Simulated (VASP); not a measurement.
# InP in VASP: further runs

InP is run at these levels: PBE; tasks: single point.

All numbers are computed with VASP 6.6.1; they aren't measurements. Logs are shortened: lines on timing, memory, paths and dates and some standing lists are left out, and cuts for length are marked.

### 1 The cell of the first run

The cell holds a slab with vacuum, 2 atoms: a = 4.094 Å, b = 4.094 Å, c = 28.000 Å, α = 90.00°, β = 90.00°, γ = 120.00°.

### 2 Single point, PBE

File INCAR:

```
PREC = Accurate
ENCUT = 400
EDIFF = 1E-6
ISMEAR = 0
SIGMA = 0.02
LREAL = False
LASPH = True
NELM = 120
ALGO = Normal
ISIF = 2
LWAVE = False
LCHARG = False
LDIPOL = True
IDIPOL = 3
DIPOL = 0.5 0.5 0.500
GGA = PE
NBANDS = 16
GGA_COMPAT = False
NELMDL = -8
```

File KPOINTS:

```
Automatic mesh
0
Gamma
  9 9 1
```

File POSCAR:

```
InP
1.0
    4.0940000000      0.0000000000      0.0000000000
   -2.0470000000      3.5455080031      0.0000000000
    0.0000000000      0.0000000000     28.0000000000
In P
1 1
Direct
    0.3333333333      0.6666666667      0.5025535714
    0.6666666667      0.3333333333      0.4974464286
```

Potentials or basis: VASP PAW PBE potentials, release 64 (In_d, P).

Run with:

```sh
cat potpaw_PBE.64/In_d/POTCAR potpaw_PBE.64/P/POTCAR > POTCAR
mpirun -np 1 vasp_std > vasp.out
```

OUTCAR:

```text
PREC = Accurate
   ENCUT = 400
   EDIFF = 1E-6
   ISMEAR = 0
   LREAL = False
   LASPH = True
   NELM = 120
   ISIF = 2
   GGA = PE
   NELMDL = -8

 ion  position               nearest neighbor table
   1  0.333  0.667  0.503-   2 2.37   2 2.37   2 2.37
   2  0.667  0.333  0.497-   1 2.37   1 2.37   1 2.37

  LATTYP: Found a hexagonal cell.
 ALAT       =     4.0940000000
 C/A-ratio  =     6.8392769907

  Lattice vectors:

 A1 = (   4.0940000000,   0.0000000000,   0.0000000000)
 A2 = (  -2.0470000000,   3.5455080031,   0.0000000000)
 A3 = (   0.0000000000,   0.0000000000,  28.0000000000)

Analysis of symmetry for initial positions (statically):
=====================================================================
 Subroutine PRICEL returns:
 Original cell was already a primitive cell.

 Routine SETGRP: Setting up the symmetry group for a
 hexagonal supercell.

 Subroutine GETGRP returns: Found  6 space group operations
 (whereof  6 operations were pure point group operations)
 out of a pool of 24 trial point group operations.

The static configuration has the point symmetry C_3v.

Analysis of symmetry for dynamics (positions and initial velocities):
=====================================================================
 Subroutine PRICEL returns:
 Original cell was already a primitive cell.

 Routine SETGRP: Setting up the symmetry group for a
 hexagonal supercell.

 Subroutine GETGRP returns: Found  6 space group operations
 (whereof  6 operations were pure point group operations)
 out of a pool of 24 trial point group operations.

The dynamic configuration has the point symmetry C_3v.

 Subroutine INISYM returns: Found  6 space group operations
 (whereof  6 operations are pure point group operations),
 and found     1 'primitive' translations

----------------------------------------------------------------------------------------

                                     Primitive cell

  volume of cell :     406.4287

  direct lattice vectors                    reciprocal lattice vectors
     4.094000000  0.000000000  0.000000000     0.244259893  0.141023515  0.000000000
    -2.047000000  3.545508003  0.000000000     0.000000000  0.282047029  0.000000000
     0.000000000  0.000000000 28.000000000     0.000000000  0.000000000  0.035714286

  length of vectors
     4.094000000  4.094000000 28.000000000     0.282047029  0.282047029  0.035714286

  position of ions in fractional coordinates (direct lattice)
     0.333333333  0.666666667  0.502553571
     0.666666667  0.333333333  0.497446429

[... 70 lines left out ...]
   ISYM   =      2    0-nonsym 1-usesym 2-fastsym
   POTIM  = 0.5000    time-step for ionic-motion
   TEBEG  =    0.0;   TEEND  =   0.0 temperature during run
   PSTRESS=    0.0 pullay stress
   NELECT =      18.0000    total number of electrons
   NUPDOWN=      -1.0000    fix difference up-down
   EMIN   =  10.00;   EMAX   =-10.00  energy-range for DOS
   EFERMI =   0.00;   METHOD = LEGACY
   ISMEAR =     0;   SIGMA  =   0.02  broadening in eV -4-tet -1-fermi 0-gaus
   EFERMI_NEDOS =   21; number of points for ismear=-14 and -15
   IALGO  =     38    algorithm
   IMIX   =      4    mixing-type and parameters
     AMIX     =   0.40;   BMIX     =  1.00
     AMIX_MAG =   1.60;   BMIX_MAG =  1.00
  volume/ion in A,a.u.               =     203.21      1371.36
  Fermi-wavevector in a.u.,A,eV,Ry     =   0.579212  1.094552  4.564572  0.335487
  Thomas-Fermi vector in A             =   1.622829
   LORBIT       =      0    0 simple, 1 ext, 2 COOP (PROOUT), +10 PAW based schemes
   GGA     = PE    functional components
   LHFCALC =     F    Hartree Fock is set to
   AEXX    =    0.0000 exact exchange contribution
   IVDW    =     0    specifies the selected vdW correction
   LEPSILON=     F    determine dielectric tensor
   LRPA    =     F    only Hartree local field effects (RPA)
 non-spin polarized calculation
 Gauss-broadening in eV      SIGMA  =   0.02
  energy-cutoff  :      400.00
  volume of cell :      406.43
 maximum number of plane-waves:      7437
 NGX is ok and might be reduce to    28
   NGX = 13   NGY = 13   NGZ = 91

 dipolmoment           0.000000      0.000000      0.000001 electrons x Angstroem

 number of electron      17.9999991 magnetization

 dipolmoment           0.000000      0.000000     -0.026063 electrons x Angstroem

 Free energy of the ion-electron system (eV)
  ---------------------------------------------------
  ext. energy  EPLUGINS =         0.00000000
  ---------------------------------------------------
  free energy    TOTEN  =        -7.37581658 eV

  energy without entropy =       -7.37581658  energy(sigma->0) =       -7.37581658

 E-fermi :  -3.7289     XC(G=0):  -1.5905

 val. band max:       -3.8593849097   @ k =   0.3333   0.3333   0.0000
 cond. band min:      -2.6007032575   @ k =   0.0000   0.0000   0.0000
 fundamental gap:      1.2586816522
 Fermi energy:        -3.7289240938

 k-point     1 :       0.0000    0.0000    0.0000
  band No.  band energies     occupation
      1     -18.3160      2.00000
      2     -18.1437      2.00000
      3     -18.1437      2.00000
      4     -17.9444      2.00000
      5     -17.9444      2.00000
      6     -14.4149      2.00000
[... 205 lines left out ...]
      3     -18.0401      2.00000
      4     -17.9779      2.00000
      5     -17.9638      2.00000
      6     -12.6700      2.00000
[... 8 lines left out ...]
     15       4.3321      0.00000
     16       4.3573      0.00000

------------------------ aborting loop because EDIFF is reached ----------------------------------------

 vacuum level on the upper side and lower side of the slab       (xc-potential included)        -0.164         0.154

  FORCE on cell =-STRESS in cart. coord.  units (eV):
  Direction    XX          YY          ZZ          XY          YZ          ZX
  --------------------------------------------------------------------------------------
  -------------------------------------------------------------------------------------
  Total        3.5635468      3.5635468      0.0100040     -0.0000000      0.0000000      0.0000000
  in kB       14.0478127     14.0478127      0.0394364     -0.0000000      0.0000000      0.0000000
  external PRESSURE =       9.3783540 kB  Pullay stress =       0.0000000 kB

 VOLUME and BASIS-vectors are now :
 -----------------------------------------------------------------------------
  energy-cutoff  :      400.00
  volume of cell :      406.43
      direct lattice vectors                 reciprocal lattice vectors
     4.094000000  0.000000000  0.000000000     0.244259893  0.141023515  0.000000000
    -2.047000000  3.545508003  0.000000000     0.000000000  0.282047029  0.000000000
     0.000000000  0.000000000 28.000000000     0.000000000  0.000000000  0.035714286

 POSITION                                       TOTAL-FORCE (eV/Angst)
 -----------------------------------------------------------------------------------
     -0.00000      2.36367     14.07150         0.000000     -0.000000      0.190130
      2.04700      1.18184     13.92850        -0.000000      0.000000     -0.190130
 -----------------------------------------------------------------------------------
    total drift:                               -0.000000     -0.000000     -0.000214

  FREE ENERGIE OF THE ION-ELECTRON SYSTEM (eV)
  ---------------------------------------------------
  free  energy   TOTEN  =        -7.3758165756 eV

  energy  without entropy=       -7.3758165756  energy(sigma->0) =       -7.37581658

 vacuum level on the upper side and lower side of the slab         1.069         1.394
```

It took 70 s on 1 thread of Intel Xeon 6975P-C (Granite Rapids), shared host; peak memory 0.39 GiB.

What came out:

* Free energy: -7.3758 eV
* Largest force: 0.190 eV/Å
* Band gap on the k mesh: 1.26 eV (least direct gap 1.62 eV)

Forces in eV/Å, atoms in the order of the input:
```
In   0.000  0.000  0.190
P    0.000  0.000 -0.190
```

Levels at points of the mesh, in eV from the valence-band top:
```tsv
k point	band 7	band 8	band 9	band 10	band 11	band 12
(0.00, 0.00, 0.00)	-1.99	-0.36	-0.36	1.26	4.11	4.77
```

Caveat: spin-orbit coupling is left out, which moves the levels of the heavy elements.

### 3 Single point, PBE

This run uses another cell than the first one.

File INCAR:

```
  PREC = Accurate
  ENCUT = 400
  EDIFF = 1E-6
  ISMEAR = 0
  SIGMA = 0.02
  LREAL = False
  LASPH = True
  NELM = 120
  ALGO = Normal
  ISIF = 2
  LWAVE = False
  LCHARG = False
  LDIPOL = True
  IDIPOL = 3
  DIPOL = 0.5 0.5 0.500
  GGA = PE
  NBANDS = 16
  GGA_COMPAT = False
  NELMDL = -8
```

KPOINTS is that of step 2.

File POSCAR:

```
InP
1.0
    4.2300000000      0.0000000000      0.0000000000
   -2.1150000000      3.6632874580      0.0000000000
    0.0000000000      0.0000000000     28.0000000000
In P
1 1
Direct
    0.3333333333      0.6666666667      0.5127500000
    0.6666666667      0.3333333333      0.4872500000
```

Potentials or basis: VASP PAW PBE potentials, release 64 (In_d, P).

Run with:

```sh
cat potpaw_PBE.64/In_d/POTCAR potpaw_PBE.64/P/POTCAR > POTCAR
mpirun -np 1 vasp_std > vasp.out
```

It took 2.3 min on 1 thread of Intel Xeon 8481C, shared host; peak memory 0.4 GiB.

Results (log left out):

```
Free energy            : -7.4903 eV
Largest force          : 0.522 eV/Å
Band gap on the k mesh : 1.30 eV
```

Forces in eV/Å, atoms in the order of the input:
```
In   0.000  0.000 -0.522
P    0.000  0.000  0.522
```

Levels at points of the mesh, in eV from the valence-band top:
```tsv
k point	band 5	band 6	band 7	band 8	band 9	band 10	band 11	band 12	band 13	band 14
(0.00, 0.00, 0.00)	-13.73	-9.88	-2.27	0.00	0.00	1.30	3.08	4.48	4.95	5.08
```

Caveat: spin-orbit coupling is left out, which moves the levels of the heavy elements.

[end of part 1 of 2]
